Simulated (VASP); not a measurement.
# Sc3Fe (Pm-3m) in VASP: notebook

The runs below take Sc3Fe through single point, relaxation of cell and atoms, with r2SCAN, PBE.

Everything below comes from runs of VASP 6.6.1. Logs are shortened: lines on timing, memory, paths and dates and some standing lists are left out, and cuts for length are marked.

### Step 1. The cell of the first run

The structure is cubic, space group Pm-3m (No. 221). Conventional cell: a = 4.334 Å, b = 4.334 Å, c = 4.334 Å, α = 90.00°, β = 90.00°, γ = 90.00°. Sc (site symmetry 4/mmm) has 8 Sc at 3.06 Å and 4 Fe at 3.06 Å within 4.0 Å. Fe (site symmetry m-3m) has 12 Sc at 3.06 Å within 4.0 Å.

### Step 2. Single point, r2SCAN

POSCAR reads:

```
Sc3Fe
1.0
    4.3341665860      0.0000000000      0.0000000000
    0.0000000000      4.3341665860      0.0000000000
    0.0000000000      0.0000000000      4.3341665860
Sc Fe
3 1
Direct
    0.0000000000      0.5000000000      0.5000000000
    0.5000000000      0.0000000000      0.5000000000
    0.5000000000      0.5000000000      0.0000000000
    0.0000000000      0.0000000000      0.0000000000
```

INCAR.step1 reads:

```
SYSTEM = Sc3Fe
PREC = Accurate ; ENCUT = 520
ISMEAR = 0 ; SIGMA = 0.1
LREAL = .False. ; LASPH = .True.
NELM = 80 ; NBANDS = 28
GGA = PE ; ALGO = Normal
EDIFF = 1E-4 ; LWAVE = .True.
LCHARG = .False.
```

INCAR.step2 reads:

```
SYSTEM = Sc3Fe
PREC = Accurate ; ENCUT = 520
EDIFF = 1E-6 ; ISMEAR = 0
SIGMA = 0.1 ; LREAL = .False.
LASPH = .True. ; NELM = 80
ALGO = Normal ; ISIF = 2
LWAVE = .False. ; LCHARG = .True.
METAGGA = R2SCAN ; LMIXTAU = .True.
LELF = .True. ; LVHAR = .True.
NBANDS = 28 ; ISTART = 1
```

KPOINTS reads:

```
regular mesh
0
Gamma
  10 10 10
  0 0 0
```

Potentials or basis: VASP PAW PBE potentials, release 64 (Sc_sv, Fe).

Started as:

```sh
> cat potpaw_PBE.64/Sc_sv/POTCAR potpaw_PBE.64/Fe/POTCAR > POTCAR
> cp INCAR.step1 INCAR
> mpirun -np 1 vasp_std > vasp.out
> cp INCAR.step2 INCAR
> mpirun -np 1 vasp_std > vasp.out
```

OUTCAR:

```text
SYSTEM = Sc3Fe
   PREC = Accurate
   ENCUT = 520
   EDIFF = 1E-6
   ISMEAR = 0
   LREAL = .False.
   LASPH = .True.
   NELM = 80
   ISIF = 2
   METAGGA = R2SCAN
   ISTART = 1

 ion  position               nearest neighbor table
   1  0.000  0.500  0.500-   2 3.06   3 3.06   4 3.06   3 3.06   4 3.06   2 3.06   4 3.06   4 3.06
                             2 3.06   3 3.06   3 3.06   2 3.06
   2  0.500  0.000  0.500-   1 3.06   3 3.06   4 3.06   3 3.06   4 3.06   1 3.06   3 3.06   3 3.06
                             1 3.06   4 3.06   4 3.06   1 3.06
   3  0.500  0.500  0.000-   1 3.06   2 3.06   4 3.06   1 3.06   2 3.06   2 3.06   4 3.06   2 3.06
                             1 3.06   4 3.06   1 3.06   4 3.06
   4  0.000  0.000  0.000-   1 3.06   2 3.06   3 3.06   1 3.06   2 3.06   1 3.06   3 3.06   1 3.06
                             2 3.06   3 3.06   2 3.06   3 3.06

  LATTYP: Found a simple cubic cell.
 ALAT       =     4.3341665860

  Lattice vectors:

 A1 = (   4.3341665860,   0.0000000000,   0.0000000000)
 A2 = (   0.0000000000,   4.3341665860,   0.0000000000)
 A3 = (   0.0000000000,   0.0000000000,   4.3341665860)

Analysis of symmetry for initial positions (statically):
=====================================================================
 Subroutine PRICEL returns:
 Original cell was already a primitive cell.

 Routine SETGRP: Setting up the symmetry group for a
 simple cubic supercell.

 Subroutine GETGRP returns: Found 48 space group operations
 (whereof 48 operations were pure point group operations)
 out of a pool of 48 trial point group operations.

The static configuration has the point symmetry O_h .

Analysis of symmetry for dynamics (positions and initial velocities):
=====================================================================
 Subroutine PRICEL returns:
 Original cell was already a primitive cell.

 Routine SETGRP: Setting up the symmetry group for a
 simple cubic supercell.

 Subroutine GETGRP returns: Found 48 space group operations
 (whereof 48 operations were pure point group operations)
 out of a pool of 48 trial point group operations.

The dynamic configuration has the point symmetry O_h .

 Subroutine INISYM returns: Found 48 space group operations
 (whereof 48 operations are pure point group operations),
 and found     1 'primitive' translations

----------------------------------------------------------------------------------------

                                     Primitive cell

  volume of cell :      81.4173

  direct lattice vectors                    reciprocal lattice vectors
     4.334166586  0.000000000  0.000000000     0.230724865  0.000000000  0.000000000
     0.000000000  4.334166586  0.000000000     0.000000000  0.230724865  0.000000000
     0.000000000  0.000000000  4.334166586     0.000000000  0.000000000  0.230724865

  length of vectors
     4.334166586  4.334166586  4.334166586     0.230724865  0.230724865  0.230724865

  position of ions in fractional coordinates (direct lattice)
     0.000000000  0.500000000  0.500000000
     0.500000000  0.000000000  0.500000000
     0.500000000  0.500000000  0.000000000
     0.000000000  0.000000000  0.000000000

  ion indices of the primitive-cell ions
   primitive index   ion index
                 1           1
                 2           2
                 3           3
                 4           4

----------------------------------------------------------------------------------------

 KPOINTS: regular mesh

Automatic generation of k-mesh.
 Grid dimensions read from file:
 generate k-points for:   10   10   10

 Generating k-lattice:

  Cartesian coordinates                     Fractional coordinates (reciprocal lattice)
     0.023072486  0.000000000  0.000000000     0.100000000  0.000000000  0.000000000
     0.000000000  0.023072486  0.000000000     0.000000000  0.100000000  0.000000000
     0.000000000  0.000000000  0.023072486     0.000000000  0.000000000  0.100000000

  Length of vectors
     0.023072486  0.023072486  0.023072486

  Shift w.r.t. Gamma in fractional coordinates (k-lattice)
     0.000000000  0.000000000  0.000000000

 Subroutine IBZKPT returns following result:
 ===========================================

 Found     56 irreducible k-points:

 Following reciprocal coordinates:
            Coordinates               Weight
  0.000000  0.000000  0.000000      1.000000
  0.100000  0.000000  0.000000      6.000000
  0.200000  0.000000  0.000000      6.000000
  0.300000  0.000000  0.000000      6.000000
  0.400000  0.000000  0.000000      6.000000
  0.500000  0.000000  0.000000      3.000000
[... 16 lines left out ...]
  0.200000  0.100000  0.100000     24.000000
  0.300000  0.100000  0.100000     24.000000
 [... further k-points ...]
   k-points           NKPTS =     56   k-points in BZ     NKDIM =     56   number of bands    NBANDS=     28
   number of dos      NEDOS =    301   number of ions     NIONS =      4
   total plane-waves  NPLWV =  32768
   dimension x,y,z NGX =    32 NGY =   32 NGZ =   32
   dimension x,y,z NGXF=    64 NGYF=   64 NGZF=   64
   ions per type =               3   1
   NGX,Y,Z   is equivalent  to a cutoff of  12.27, 12.27, 12.27 a.u.
   NGXF,Y,Z  is equivalent  to a cutoff of  24.55, 24.55, 24.55 a.u.
 SYSTEM =  Sc3Fe
   PREC   = accura    normal or accurate (medium, high low for compatibility)
   ISTART =      1    job   : 0-new  1-cont  2-samecut
   ICHARG =      0    charge: 1-file 2-atom 10-const
   ISPIN  =      1    spin polarized calculation?
   LNONCOLLINEAR =      F non collinear calculations
   LSORBIT =      F    spin-orbit coupling
   LASPH  =      T    aspherical Exc in radial PAW
   ENCUT  =  520.0 eV  38.22 Ry    6.18 a.u.   8.06  8.06  8.06*2*pi/ulx,y,z
   NELM   =     80;   NELMIN=  2; NELMDL=  0     # of ELM steps
   EDIFF  = 0.1E-05   stopping-criterion for ELM
   LREAL  =      F    real-space projection
   EDIFFG = 0.1E-04   stopping-criterion for IOM
   NSW    =      0    number of steps for IOM
   IBRION =     -1    ionic relax: 0-MD 1-quasi-New 2-CG
   NFREE  =      0    steps in history (QN), initial steepest desc. (CG)
   ISIF   =      2    stress and relaxation
   ISYM   =      2    0-nonsym 1-usesym 2-fastsym
   POTIM  = 0.5000    time-step for ionic-motion
   TEBEG  =    0.0;   TEEND  =   0.0 temperature during run
   PSTRESS=    0.0 pullay stress
   NELECT =      41.0000    total number of electrons
   NUPDOWN=      -1.0000    fix difference up-down
   EMIN   =  10.00;   EMAX   =-10.00  energy-range for DOS
   EFERMI =   0.00;   METHOD = LEGACY
   ISMEAR =     0;   SIGMA  =   0.10  broadening in eV -4-tet -1-fermi 0-gaus
   EFERMI_NEDOS =   21; number of points for ismear=-14 and -15
   IALGO  =     38    algorithm
   IMIX   =      4    mixing-type and parameters
     AMIX     =   0.40;   BMIX     =  1.00
     AMIX_MAG =   1.60;   BMIX_MAG =  1.00
  volume/ion in A,a.u.               =      20.35       137.36
  Fermi-wavevector in a.u.,A,eV,Ry     =   1.302458  2.461289 23.080893  1.696398
  Thomas-Fermi vector in A             =   2.433525
   LORBIT       =      0    0 simple, 1 ext, 2 COOP (PROOUT), +10 PAW based schemes
   METAGGA = R2SCAN    functional components
   LHFCALC =     F    Hartree Fock is set to
   AEXX    =    0.0000 exact exchange contribution
   IVDW    =     0    specifies the selected vdW correction
   LEPSILON=     F    determine dielectric tensor
   LRPA    =     F    only Hartree local field effects (RPA)
 non-spin polarized calculation
 Gauss-broadening in eV      SIGMA  =   0.10
  energy-cutoff  :      520.00
  volume of cell :       81.42
 maximum number of plane-waves:      2272
   NGX = 17   NGY = 17   NGZ = 17

 number of electron      40.9999992 magnetization

 Free energy of the ion-electron system (eV)
  ---------------------------------------------------
  ext. energy  EPLUGINS =         0.00000000
  ---------------------------------------------------
  free energy    TOTEN  =       -46.79391347 eV

  energy without entropy =      -46.76010218  energy(sigma->0) =      -46.77700782

 E-fermi :   4.2484     XC(G=0): -11.3546

 val. band max:        4.2399282261   @ k =   0.4000   0.1000   0.1000
 cond. band min:       4.2499548599   @ k =   0.4000   0.4000   0.4000
 fundamental gap:      0.0100266338
 Fermi energy:         4.2484429693

 k-point     1 :       0.0000    0.0000    0.0000
  band No.  band energies     occupation
      1     -47.3403      2.00000
      2     -47.2104      2.00000
      3     -47.2104      2.00000
      4     -25.2090      2.00000
      5     -25.2090      2.00000
      6     -25.2090      2.00000
[... 20 lines left out ...]
     27       6.5670      0.00000
     28       7.5897      0.00000

 k-point     2 :       0.1000    0.0000    0.0000
  band No.  band energies     occupation
      1     -47.3375      2.00000
      2     -47.2132      2.00000
      3     -47.2104      2.00000
      4     -25.2025      2.00000
      5     -25.2025      2.00000
      6     -25.1990      2.00000
[... 20 lines left out ...]
     27       6.5120      0.00000
     28       7.5586      0.00000

 k-point     3 :       0.2000    0.0000    0.0000
  band No.  band energies     occupation
      1     -47.3294      2.00000
      2     -47.2213      2.00000
      3     -47.2103      2.00000
      4     -25.1841      2.00000
      5     -25.1841      2.00000
      6     -25.1694      2.00000
[... 20 lines left out ...]
     27       6.4003      0.00000
     28       7.4800      0.00000

 k-point     4 :       0.3000    0.0000    0.0000
  band No.  band energies     occupation
      1     -47.3172      2.00000
      2     -47.2333      2.00000
      3     -47.2102      2.00000
      4     -25.1584      2.00000
      5     -25.1584      2.00000
      6     -25.1222      2.00000
[... 20 lines left out ...]
     27       6.2865      0.00000
     28       7.2278      0.00000

 k-point     5 :       0.4000    0.0000    0.0000
  band No.  band energies     occupation
      1     -47.3039      2.00000
      2     -47.2465      2.00000
      3     -47.2101      2.00000
      4     -25.1340      2.00000
      5     -25.1340      2.00000
      6     -25.0614      2.00000
[... 20 lines left out ...]
     27       6.2334      0.00000
     28       6.7476      0.00000

 k-point     6 :       0.5000    0.0000    0.0000
  band No.  band energies     occupation
      1     -47.2968      2.00000
      2     -47.2536      2.00000
      3     -47.2100      2.00000
      4     -25.1233      2.00000
      5     -25.1233      2.00000
      6     -25.0085      2.00000
[... 463 lines left out ...]
      5     -25.1250      2.00000
      6     -24.9961      2.00000
[... 20 lines left out ...]
     27       6.2110      0.00000
     28       6.7612      0.00000

 k-point    22 :       0.1000    0.1000    0.1000
  band No.  band energies     occupation
      1     -47.3320      2.00000
      2     -47.2145      2.00000
      3     -47.2145      2.00000
      4     -25.2182      2.00000
      5     -25.1710      2.00000
      6     -25.1710      2.00000
[... 20 lines left out ...]
     27       6.2985      0.00000
     28       7.6754      0.00000

 k-point    23 :       0.2000    0.1000    0.1000
  band No.  band energies     occupation
      1     -47.3242      2.00000
      2     -47.2222      2.00000
      3     -47.2144      2.00000
      4     -25.2167      2.00000
      5     -25.1533      2.00000
      6     -25.1292      2.00000
[... 20 lines left out ...]
     27       6.2182      0.00000
     28       7.5573      0.00000

 k-point    24 :       0.3000    0.1000    0.1000
  band No.  band energies     occupation
      1     -47.3126      2.00000
      2     -47.2337      2.00000
      3     -47.2143      2.00000
      4     -25.2013      2.00000
      5     -25.1276      2.00000
      6     -25.0807      2.00000
[... 20 lines left out ...]
     27       6.1361      0.00000
     28       7.2019      0.00000

 [... further k-points ...]
[... 5 lines left out ...]
  --------------------------------------------------------------------------------------
  -------------------------------------------------------------------------------------
  Total       -1.8800789     -1.8800789     -1.8800789     -0.0000000      0.0000000     -0.0000000
  in kB      -36.9972845    -36.9972845    -36.9972845     -0.0000000      0.0000000     -0.0000000
  external PRESSURE =     -36.9972845 kB  Pullay stress =       0.0000000 kB

 VOLUME and BASIS-vectors are now :
 -----------------------------------------------------------------------------
  energy-cutoff  :      520.00
  volume of cell :       81.42
      direct lattice vectors                 reciprocal lattice vectors
     4.334166586  0.000000000  0.000000000     0.230724865  0.000000000  0.000000000
     0.000000000  4.334166586  0.000000000     0.000000000  0.230724865  0.000000000
     0.000000000  0.000000000  4.334166586     0.000000000  0.000000000  0.230724865

 POSITION                                       TOTAL-FORCE (eV/Angst)
 -----------------------------------------------------------------------------------
      0.00000      2.16708      2.16708         0.000000      0.000000      0.000000
      2.16708      0.00000      2.16708         0.000000      0.000000      0.000000
      2.16708      2.16708      0.00000         0.000000      0.000000      0.000000
      0.00000      0.00000      0.00000         0.000000      0.000000      0.000000
 -----------------------------------------------------------------------------------
    total drift:                                0.000000     -0.000000     -0.000000

  FREE ENERGIE OF THE ION-ELECTRON SYSTEM (eV)
  ---------------------------------------------------
  free  energy   TOTEN  =       -46.7939134678 eV

  energy  without entropy=      -46.7601021787  energy(sigma->0) =      -46.77700782
```

It took 2.1 min on 1 thread of Intel Xeon 6975P-C (Granite Rapids), shared host; peak memory 0.26 GiB.

What came out:

```
Free energy            : -46.7939 eV
Pressure               : -3.7 GPa
Band gap on the k mesh : zero (an odd number of electrons rules out a gap without spin polarisation)
```

Caveat: the cell stands under tension; the PAW data sets were made with another functional, which shifts forces and pressure a little; the run has no spin polarisation. Spin polarisation is off, so any magnetic state and its effect on volume and gap are missing.

(Part 1 of 2 ends here.)
